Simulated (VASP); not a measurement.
Wanted: the native input for a VASP 6.6.1 run.

- Task: single point
- Functional: PBE
- Potentials or basis: VASP PAW PBE potentials, release 64 (B, Gd, Rh_pv)
- Cutoff: 520 eV
- k mesh: 4 × 4 × 4, shifted
- Occupations: fermi-dirac, width 0.1 eV
- Spin: collinear spin, ferromagnetic start
- Starting moments: [0.0, 0.0, 6.8, 0.0, 0.0, 0.0] μB
- Dipole correction: no
- Further INCAR settings: ALGO = Normal; EDIFF = 1e-06; NBANDS = 48

The structure of GdB2Rh3 lies in POSCAR:

```
GdB2Rh3
1.0
    4.4315630000      0.9300730000      0.1431460000
    0.3677280000      4.2560890000      0.8673400000
    0.4350500000     -0.3104370000      4.2775520000
B Gd Rh
2 1 3
Direct
    0.6504190000      0.4167550000      0.9381300000
    0.8063110000      0.7424500000      0.8499530000
    0.1313710000      0.0925100000      0.7121520000
    0.5410230000      0.4654220000      0.4689420000
    0.5119630000      0.0285930000      0.1778110000
    0.0301580000      0.7021970000      0.2793170000
```

The input as run:

INCAR

```
PREC = Accurate ; ENCUT = 520
EDIFF = 1E-6 ; ISMEAR = -1
SIGMA = 0.1 ; LREAL = False
LASPH = True ; NELM = 150
ALGO = Normal ; ISIF = 2
LWAVE = False ; LCHARG = False
ISPIN = 2 ; MAGMOM = 0 0 6.8 0 0 0
LORBIT = 11 ; LMAXMIX = 6
GGA = PE ; NBANDS = 48
```

KPOINTS

```
Automatic mesh
0
Gamma
  4 4 4
  0.5 0.5 0
```

Potentials or basis: VASP PAW PBE potentials, release 64 (B, Gd, Rh_pv).

The run is started by

```console
$ cat potpaw_PBE.64/B/POTCAR potpaw_PBE.64/Gd/POTCAR potpaw_PBE.64/Rh_pv/POTCAR > POTCAR
$ mpirun -np 1 vasp_std > vasp.out
```

Results of the run:

```json
{
 "Pressure": "19.3 GPa",
 "Largest force": "3.161 eV/Å",
 "Band gap on the k mesh": "zero (filled and empty bands overlap)",
 "Net moment": "6.97 μB per cell",
 "Site moments": "B -0.01; Gd +6.75; Rh -0.03, -0.01, +0.01 μB",
 "Valence electrons inside the program's atomic spheres": "B 1.81, 1.77; Gd 15.42; Rh 14.04, 14.13, 13.94"
}
```

Caveat: the k points lie up to 0.38 Å⁻¹ apart; spin-orbit coupling is left out, which moves the levels of the heavy elements; semilocal functionals describe open f shells poorly, which spoils levels, moments and volumes.

Run time: 5.1 min on 1 thread of Intel Xeon 8481C (shared host), peak memory 0.36 GiB.
